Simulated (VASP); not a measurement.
# MoSe (P6_3/mmc) in VASP: single point with PBEsol

Aim: the single point of MoSe with PBEsol.

All numbers are computed with VASP 6.6.1; they aren't measurements. Logs are shortened: lines on timing, memory, paths and dates and some standing lists are left out, and cuts for length are marked.

## Step 1: The cell of the first run

It takes space group P6_3/mmc (No. 194, hexagonal). Conventional cell: a = 3.631 Å, b = 3.631 Å, c = 5.628 Å, α = 90.00°, β = 90.00°, γ = 120.00°. Mo (site symmetry -3m) has 6 Se at 2.52 Å and 2 Mo at 2.81 Å within 3.3 Å. Se (site symmetry -6m2) has 6 Mo at 2.52 Å within 3.3 Å.

## Step 2: Single point, PBEsol, collinear spin

The input, INCAR:

```
PREC = Accurate ; ENCUT = 500
EDIFF = 1E-6 ; ISMEAR = 0
SIGMA = 0.1 ; LREAL = F
LASPH = T ; NELM = 200
ALGO = Normal ; ISIF = 2
LWAVE = F ; LCHARG = F
ISPIN = 2 ; MAGMOM = 2 2 0 0
LORBIT = 11 ; LMAXMIX = 4
GGA = PS ; NBANDS = 32
GGA_COMPAT = F
```

The input, KPOINTS:

```
regular mesh
0
Gamma
  6 6 4
```

The input, POSCAR:

```
MoSe
1.0
    3.6310508083      0.0000000000      0.0000000000
   -1.8155254042      3.1445822425      0.0000000000
    0.0000000000      0.0000000000      5.6281287529
Mo Se
2 2
Direct
    0.0000000000      0.0000000000      0.0000000000
    0.0000000000      0.0000000000      0.5000000000
    0.3333333333      0.6666666667      0.2500000000
    0.6666666667      0.3333333333      0.7500000000
```

Potentials or basis: VASP PAW PBE potentials, release 64 (Mo_sv, Se).

Command:

```console
cat potpaw_PBE.64/Mo_sv/POTCAR potpaw_PBE.64/Se/POTCAR > POTCAR
mpirun -np 1 vasp_std > vasp.out
```

OUTCAR:

```text
PREC = Accurate
   ENCUT = 500
   EDIFF = 1E-6
   ISMEAR = 0
   LREAL = F
   LASPH = T
   NELM = 200
   ISIF = 2
   ISPIN = 2
   LORBIT = 11
   GGA = PS

 ion  position               nearest neighbor table
   1  0.000  0.000  0.000-   3 2.52   4 2.52   4 2.52   3 2.52   4 2.52   3 2.52   2 2.81   2 2.81

   2  0.000  0.000  0.500-   3 2.52   4 2.52   4 2.52   3 2.52   4 2.52   3 2.52   1 2.81   1 2.81

   3  0.333  0.667  0.250-   1 2.52   2 2.52   1 2.52   2 2.52   1 2.52   2 2.52
   4  0.667  0.333  0.750-   1 2.52   2 2.52   1 2.52   2 2.52   1 2.52   2 2.52

  LATTYP: Found a hexagonal cell.
 ALAT       =     3.6310508083
 C/A-ratio  =     1.5500000000

  Lattice vectors:

 A1 = (   3.6310508083,   0.0000000000,   0.0000000000)
 A2 = (  -1.8155254042,   3.1445822425,   0.0000000000)
 A3 = (   0.0000000000,   0.0000000000,   5.6281287529)

Analysis of symmetry for initial positions (statically):
=====================================================================
 Subroutine PRICEL returns:
 Original cell was already a primitive cell.

 Routine SETGRP: Setting up the symmetry group for a
 hexagonal supercell.

 Subroutine GETGRP returns: Found 24 space group operations
 (whereof 12 operations were pure point group operations)
 out of a pool of 24 trial point group operations.

The static configuration has the point symmetry D_3d.
 The point group associated with its full space group is D_6h.

Analysis of symmetry for dynamics (positions and initial velocities):
=====================================================================
 Subroutine PRICEL returns:
 Original cell was already a primitive cell.

 Routine SETGRP: Setting up the symmetry group for a
 hexagonal supercell.

 Subroutine GETGRP returns: Found 24 space group operations
 (whereof 12 operations were pure point group operations)
 out of a pool of 24 trial point group operations.

The dynamic configuration has the point symmetry D_3d.
 The point group associated with its full space group is D_6h.

Analysis of structural, dynamic, and magnetic symmetry:
=====================================================================
 Subroutine PRICEL returns:
 Original cell was already a primitive cell.

 Routine SETGRP: Setting up the symmetry group for a
 hexagonal supercell.

 Subroutine GETGRP returns: Found 24 space group operations
 (whereof 12 operations were pure point group operations)
 out of a pool of 24 trial point group operations.
[... 127 lines left out ...]
   GGA     = PS    functional components
   LHFCALC =     F    Hartree Fock is set to
   AEXX    =    0.0000 exact exchange contribution
   IVDW    =     0    specifies the selected vdW correction
   LEPSILON=     F    determine dielectric tensor
   LRPA    =     F    only Hartree local field effects (RPA)
 spin polarized calculation
 Gauss-broadening in eV      SIGMA  =   0.10
  energy-cutoff  :      500.00
  volume of cell :       64.26
 maximum number of plane-waves:      1653
 NGX is ok and might be reduce to    28

 number of electron      40.0000010 magnetization       0.5340072

 Free energy of the ion-electron system (eV)
  ---------------------------------------------------
  ext. energy  EPLUGINS =         0.00000000
  ---------------------------------------------------
  free energy    TOTEN  =       -30.56835821 eV

  energy without entropy =      -30.54235225  energy(sigma->0) =      -30.55535523

 E-fermi :  10.5897     XC(G=0): -12.3982

 val. band max:       10.5617914678   @ k =   0.5000  -0.0000   0.0000
 cond. band min:      10.5952915841   @ k =   0.1667   0.1667   0.2500
 fundamental gap:      0.0335001163
 Fermi energy:        10.5896548810

 spin component 1

 k-point     1 :       0.0000    0.0000    0.0000
  band No.  band energies     occupation
      1     -50.4639      1.00000
      2     -50.3768      1.00000
      3     -25.1292      1.00000
      4     -24.6399      1.00000
      5     -24.6399      1.00000
      6     -24.5426      1.00000
[... 724 lines left out ...]
     31      20.1052      0.00000
     32      20.1052      0.00000
 Fermi energy:        10.5896548810

 spin component 2

 k-point     1 :       0.0000    0.0000    0.0000
  band No.  band energies     occupation
      1     -50.3216      1.00000
      2     -50.2342      1.00000
      3     -25.0168      1.00000
      4     -24.4639      1.00000
      5     -24.4639      1.00000
      6     -24.3659      1.00000
[... 724 lines left out ...]
     31      20.1619      0.00000
     32      20.1619      0.00000

------------------------ aborting loop because EDIFF is reached ----------------------------------------

  FORCE on cell =-STRESS in cart. coord.  units (eV):
  Direction    XX          YY          ZZ          XY          YZ          ZX
  --------------------------------------------------------------------------------------
  -------------------------------------------------------------------------------------
  Total        4.1004799      4.1004799      7.7802683     -0.0000000      0.0000000      0.0000000
  in kB      102.2317902    102.2317902    193.9750401     -0.0000000      0.0000000      0.0000000
  external PRESSURE =     132.8128735 kB  Pullay stress =       0.0000000 kB

 VOLUME and BASIS-vectors are now :
 -----------------------------------------------------------------------------
  energy-cutoff  :      500.00
  volume of cell :       64.26
      direct lattice vectors                 reciprocal lattice vectors
     3.631050808  0.000000000  0.000000000     0.275402370  0.159003633  0.000000000
    -1.815525404  3.144582242  0.000000000     0.000000000  0.318007265  0.000000000
     0.000000000  0.000000000  5.628128753     0.000000000  0.000000000  0.177678949

 POSITION                                       TOTAL-FORCE (eV/Angst)
 -----------------------------------------------------------------------------------
      0.00000      0.00000      0.00000         0.000000     -0.000000      0.000000
      0.00000      0.00000      2.81406         0.000000     -0.000000      0.000000
     -0.00000      2.09639      1.40703         0.000000     -0.000000      0.000000
      1.81553      1.04819      4.22110        -0.000000      0.000000     -0.000000
 -----------------------------------------------------------------------------------
    total drift:                               -0.000000      0.000000      0.000000

  FREE ENERGIE OF THE ION-ELECTRON SYSTEM (eV)
  ---------------------------------------------------
  free  energy   TOTEN  =       -30.5683582135 eV

  energy  without entropy=      -30.5423522480  energy(sigma->0) =      -30.55535523

 total charge

# of ion       s       p       d       tot
------------------------------------------
    1        2.262   6.157   4.199  12.618
    2        2.262   6.157   4.199  12.618
    3        1.423   2.444   0.156   4.023
    4        1.423   2.444   0.156   4.023
--------------------------------------------------
tot          7.370  17.201   8.711  33.282

 magnetization (x)

# of ion       s       p       d       tot
------------------------------------------
    1        0.005   0.002   0.221   0.228
    2        0.005   0.002   0.221   0.228
    3        0.000   0.007   0.002   0.010
    4        0.000   0.007   0.002   0.010
--------------------------------------------------
tot          0.010   0.019   0.447   0.476
```

OSZICAR:

```text
N       E                     dE             d eps       ncg     rms          rms(c)
DAV:   1     0.343494721889E+03    0.34349E+03   -0.21504E+04  2704   0.120E+03
DAV:   2    -0.194033085245E+02   -0.36290E+03   -0.35150E+03  3136   0.357E+02
DAV:   3    -0.307476835731E+02   -0.11344E+02   -0.11175E+02  3256   0.599E+01
DAV:   4    -0.308315450974E+02   -0.83862E-01   -0.83795E-01  2880   0.535E+00
DAV:   5    -0.308321479337E+02   -0.60284E-03   -0.60274E-03  3280   0.437E-01    0.284E+01
DAV:   6    -0.304724372495E+02    0.35971E+00   -0.24402E+00  2864   0.978E+00    0.118E+01
DAV:   7    -0.305468612410E+02   -0.74424E-01   -0.33689E-01  2888   0.384E+00    0.856E+00
DAV:   8    -0.305639982885E+02   -0.17137E-01   -0.24102E-02  3064   0.834E-01    0.251E+00
DAV:   9    -0.305678951825E+02   -0.38969E-02   -0.11631E-02  2832   0.583E-01    0.349E-01
DAV:  10    -0.305682239500E+02   -0.32877E-03   -0.13509E-03  2960   0.234E-01    0.161E-01
DAV:  11    -0.305683307863E+02   -0.10684E-03   -0.23418E-04  3024   0.880E-02    0.643E-02
DAV:  12    -0.305683466900E+02   -0.15904E-04   -0.22666E-05  2952   0.306E-02    0.276E-02
DAV:  13    -0.305683556333E+02   -0.89432E-05   -0.97958E-06  3056   0.154E-02    0.111E-02
DAV:  14    -0.305683572260E+02   -0.15927E-05   -0.15967E-06  1896   0.639E-03    0.646E-03
DAV:  15    -0.305683582135E+02   -0.98752E-06   -0.87612E-07  1424   0.550E-03
   1 F= -.30568358E+02 E0= -.30555355E+02  d E =-.260060E-01  mag=     0.5301
```

Run time: 77 s. Hardware: 1 thread of Intel Xeon (Emerald Rapids), shared host; peak memory 0.23 GiB.

What came out:

* Free energy: -30.5684 eV
* Pressure: 13.3 GPa
* Net moment: 0.53 μB per cell
* Site moments: Mo +0.23; Se +0.01 μB
* Valence electrons inside the program's atomic spheres: Mo 12.62; Se 4.02

Stress tensor (GPa, compression positive):
```
10.22  0.00  0.00
 0.00 10.22  0.00
 0.00  0.00 19.40
```

Caveat: the stress differs along the axes, from 10 to 19 GPa; a moment this small can come from the mesh or the smearing; the PAW data sets were made with another functional, which shifts forces and pressure a little.
